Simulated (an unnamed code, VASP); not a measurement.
# Ag: VASP beside the unnamed code

```
Ag
1.0
     2.74899    0.00000    0.00000
     0.00000    2.74899    0.00000
     0.00000    0.00000    2.74899
Ag
1
Direct
  0.00000 0.00000 0.00000
```

Alike in both runs: task single point; functional LDA; k mesh 13 × 13 × 13; occupations fermi-dirac, width 0.1 eV; no spin polarisation.

|  | VASP | unnamed code |
| --- | --- | --- |
| version | VASP 6.6.1 | unnamed code |
| potentials or method | VASP PAW LDA potentials, release 64 (Ag), cutoff 520 eV | plane waves (420 eV) with PAW, scalar-relativistic |
| valence electrons in the cell | 11 | 19 |

```csv
,VASP,unnamed code,unnamed code less VASP
pressure (GPa),-8.5,-8.6,-0.10
```

LDA's correlation is that of Perdew and Zunger in VASP and of Perdew and Wang (1992) in the unnamed code. VASP's potentials hold 11 valence electrons a cell and the unnamed code's 19, so a difference there can come from the potentials and not from the codes.
